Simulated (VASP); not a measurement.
# Ga2O3 (R-3) in VASP: a series of runs, part 2 of 2

VASP 6.6.1. Earlier steps stand in the parts before.

### 4 Single point, PBE (atoms displaced along a vibrational mode)

Input file INCAR:

```
PREC = Accurate ; ENCUT = 600
EDIFF = 1E-6 ; ISMEAR = 0
SIGMA = 0.05 ; LREAL = False
LASPH = True ; NELM = 120
ALGO = Normal ; ISIF = 2
LWAVE = False ; LCHARG = True
GGA = PE ; LELF = True
LVHAR = True ; NBANDS = 55
GGA_COMPAT = False
```

Input file KPOINTS:

```
regular mesh
0
Gamma
  6 6 6
```

Input file POSCAR:

```
Ga2O3
1.0
    2.5287245560      1.4599598031      4.5410352138
   -2.5287245560      1.4599598031      4.5410352138
    0.0000000000     -2.9199196063      4.5410352138
Ga O
4 6
Direct
    0.3503634013      0.3503634013      0.3503634013
    0.1386258935      0.1386258935      0.1386258935
    0.6496365987      0.6496365987      0.6496365987
    0.8613741065      0.8613741065      0.8613741065
    0.5517353070      0.9453886406      0.2529672008
    0.2529672008      0.5517353070      0.9453886406
    0.9453886406      0.2529672008      0.5517353070
    0.4482646930      0.0546113594      0.7470327992
    0.7470327992      0.4482646930      0.0546113594
    0.0546113594      0.7470327992      0.4482646930
```

Potentials or basis: VASP PAW PBE potentials, release 64 (Ga_d, O).

Run with:

```console
> cat potpaw_PBE.64/Ga_d/POTCAR potpaw_PBE.64/O/POTCAR > POTCAR
> mpirun -np 1 vasp_std > vasp.out
```

OUTCAR:

```text
PREC = Accurate
   ENCUT = 600
   EDIFF = 1E-6
   ISMEAR = 0
   LREAL = False
   LASPH = True
   NELM = 120
   ISIF = 2
   GGA = PE

 ion  position               nearest neighbor table
   1  0.350  0.350  0.350-  10 1.97   9 1.97   8 1.97   5 2.05   7 2.05   6 2.05   2 2.88
   2  0.139  0.139  0.139-   9 1.93  10 1.93   8 1.93   5 2.16   6 2.16   7 2.16   1 2.88
   3  0.650  0.650  0.650-   7 1.97   6 1.97   5 1.97   8 2.05  10 2.05   9 2.05   4 2.88
   4  0.861  0.861  0.861-   6 1.93   7 1.93   5 1.93   8 2.16   9 2.16  10 2.16   3 2.88
   5  0.552  0.945  0.253-   4 1.93   3 1.97   1 2.05   2 2.16
   6  0.253  0.552  0.945-   4 1.93   3 1.97   1 2.05   2 2.16
   7  0.945  0.253  0.552-   4 1.93   3 1.97   1 2.05   2 2.16
   8  0.448  0.055  0.747-   2 1.93   1 1.97   3 2.05   4 2.16
   9  0.747  0.448  0.055-   2 1.93   1 1.97   3 2.05   4 2.16
  10  0.055  0.747  0.448-   2 1.93   1 1.97   3 2.05   4 2.16

  LATTYP: Found a trigonal (rhomboedric) cell.
 ALAT       =     5.3987898014
 COS(alpha) =     0.5612266821

  Lattice vectors:

 A1 = (   2.5287245560,   1.4599598031,   4.5410352138)
 A2 = (  -2.5287245560,   1.4599598031,   4.5410352138)
 A3 = (   0.0000000000,  -2.9199196063,   4.5410352138)

Analysis of symmetry for initial positions (statically):
=====================================================================
 Subroutine PRICEL returns:
 Original cell was already a primitive cell.

 Routine SETGRP: Setting up the symmetry group for a
 trigonal (rhombohedral) supercell.

 Subroutine GETGRP returns: Found  6 space group operations
 (whereof  6 operations were pure point group operations)
 out of a pool of 12 trial point group operations.

The static configuration has the point symmetry S_6 .

Analysis of symmetry for dynamics (positions and initial velocities):
=====================================================================
 Subroutine PRICEL returns:
[... 148 lines left out ...]
  Thomas-Fermi vector in A             =   2.668171
   LORBIT       =      0    0 simple, 1 ext, 2 COOP (PROOUT), +10 PAW based schemes
   GGA     = PE    functional components
   LHFCALC =     F    Hartree Fock is set to
   AEXX    =    0.0000 exact exchange contribution
   IVDW    =     0    specifies the selected vdW correction
   LEPSILON=     F    determine dielectric tensor
   LRPA    =     F    only Hartree local field effects (RPA)
 non-spin polarized calculation
 Gauss-broadening in eV      SIGMA  =   0.05
  energy-cutoff  :      600.00
  volume of cell :      100.59
 maximum number of plane-waves:      3378
 NGX is ok and might be reduce to    48

 number of electron      88.0000007 magnetization

 Free energy of the ion-electron system (eV)
  ---------------------------------------------------
  ext. energy  EPLUGINS =         0.00000000
  ---------------------------------------------------
  free energy    TOTEN  =       -59.34708772 eV

  energy without entropy =      -59.34708772  energy(sigma->0) =      -59.34708772

 E-fermi :   4.3220     XC(G=0): -11.9623

 val. band max:        4.1018821693   @ k =  -0.1667   0.1667   0.0000
 cond. band min:       6.4897087475   @ k =   0.0000   0.0000   0.0000
 fundamental gap:      2.3878265782
 Fermi energy:         4.3219752965

 k-point     1 :       0.0000    0.0000    0.0000
  band No.  band energies     occupation
      1     -14.5859      2.00000
      2     -12.7287      2.00000
      3     -12.7287      2.00000
      4     -12.7067      2.00000
      5     -12.6880      2.00000
      6     -12.6880      2.00000
[... 1381 lines left out ...]
     54      16.0110      0.00000
     55      16.1518      0.00000

 [... further k-points ...]
[... 5 lines left out ...]
  --------------------------------------------------------------------------------------
  -------------------------------------------------------------------------------------
  Total        0.6613527      0.6613527      0.6289462      0.0000003     -0.0000000      0.0000000
  in kB       10.5340454     10.5340454     10.0178731      0.0000042     -0.0000000      0.0000000
  external PRESSURE =      10.3619880 kB  Pullay stress =       0.0000000 kB

 VOLUME and BASIS-vectors are now :
 -----------------------------------------------------------------------------
  energy-cutoff  :      600.00
  volume of cell :      100.59
      direct lattice vectors                 reciprocal lattice vectors
     2.528724556  1.459959803  4.541035214     0.197728139  0.114158394  0.073404701
    -2.528724556  1.459959803  4.541035214    -0.197728139  0.114158394  0.073404701
     0.000000000 -2.919919606  4.541035214     0.000000000 -0.228316788  0.073404701

 POSITION                                       TOTAL-FORCE (eV/Angst)
 -----------------------------------------------------------------------------------
      0.00000     -0.00000      4.77304        -0.000000     -0.000000      0.447206
      0.00000     -0.00000      1.88852        -0.000000     -0.000000      0.361669
      0.00000     -0.00000      8.85007        -0.000000      0.000000     -0.447206
      0.00000     -0.00000     11.73459        -0.000000      0.000000     -0.361669
     -0.99544      1.44710      7.94723         0.038987      0.015254     -0.010925
     -0.75550     -1.58563      7.94723        -0.032704      0.026137     -0.010925
      1.75094      0.13853      7.94723        -0.006283     -0.041391     -0.010925
      0.99544     -1.44710      5.67588        -0.038987     -0.015254      0.010925
      0.75550      1.58563      5.67588         0.032704     -0.026137      0.010925
     -1.75094     -0.13853      5.67588         0.006283      0.041391      0.010925
 -----------------------------------------------------------------------------------
    total drift:                                0.000000      0.000000     -0.000000

  FREE ENERGIE OF THE ION-ELECTRON SYSTEM (eV)
  ---------------------------------------------------
  free  energy   TOTEN  =       -59.3470877214 eV

  energy  without entropy=      -59.3470877214  energy(sigma->0) =      -59.34708772
```

stdout:

```text
POSCAR found type information on POSCAR GaO
 POSCAR found :  2 types and      10 ions
 scaLAPACK will be used
 LDA part: xc-table for (Slater+PW92), standard interpolation
 POSCAR, INCAR and KPOINTS ok, starting setup
 FFT: planning ... GRIDC
 FFT: planning ... GRID_SOFT
 FFT: planning ... GRID
 WAVECAR not read
 entering main loop
```

Run time: 11 min. Hardware: 1 thread of Oxide Virtual Turin-like, shared host; peak memory 0.39 GiB.

Results:

| Property | Result |
| --- | --- |
| Free energy | -59.3471 eV |
| Pressure | 1.0 GPa |
| Largest force | 0.447 eV/Å |
| Band gap on the k mesh | 2.39 eV (least direct gap 2.62 eV) |

Forces in eV/Å, atoms in the order of the input:
```
Ga   0.000  0.000  0.447
Ga   0.000  0.000  0.362
Ga   0.000  0.000 -0.447
Ga   0.000  0.000 -0.362
O    0.039  0.015 -0.011
O   -0.033  0.026 -0.011
O   -0.006 -0.041 -0.011
O   -0.039 -0.015  0.011
O    0.033 -0.026  0.011
O    0.006  0.041  0.011
```

Levels at points of the mesh, in eV from the valence-band top:
| k point | band 40 | band 41 | band 42 | band 43 | band 44 | band 45 | band 46 | band 47 | band 48 | band 49 |
| --- | --- | --- | --- | --- | --- | --- | --- | --- | --- | --- |
| (0.00, 0.00, 0.00) | -0.32 | -0.32 | -0.30 | -0.23 | -0.23 | 2.39 | 6.25 | 6.60 | 8.49 | 9.85 |
| (0.50, 0.00, 0.00) | -1.14 | -0.95 | -0.89 | -0.15 | -0.15 | 5.89 | 6.00 | 6.34 | 6.51 | 9.29 |
| (0.50, 0.50, 0.00) | -0.99 | -0.83 | -0.68 | -0.25 | -0.15 | 6.10 | 6.32 | 7.24 | 7.28 | 8.48 |
| (0.50, 0.50, 0.50) | -1.36 | -0.29 | -0.29 | -0.29 | -0.29 | 5.40 | 5.52 | 7.24 | 7.68 | 8.84 |

Caveat: the cell differs from its parent crystal (atoms displaced along a vibrational mode). A k mesh can miss the band edges.

### 5 The runs side by side

| cell | gap on the mesh (eV) | pressure (GPa) | largest force (eV/Å) |
| --- | --- | --- | --- |
| as given, atomic positions A | 2.39 | 1.0 | 0.45 |
| as given, atomic positions B | 2.36 | 2.7 | 1.16 |
| as given, atomic positions C | 2.39 | 1.0 | 0.45 |

Alike in all rows: task single point; level PBE; potentials or basis VASP PAW PBE potentials, release 64 (Ga_d, O); no spin polarisation; k mesh 6 × 6 × 6; cutoff (eV) 600; smearing gaussian 0.05 eV.

Caveats: forces of over 1 eV/Å act on the atoms, so gaps and moduli don't describe the material at rest (at least some runs).

Absolute energies hang on the potentials; compare differences alone.
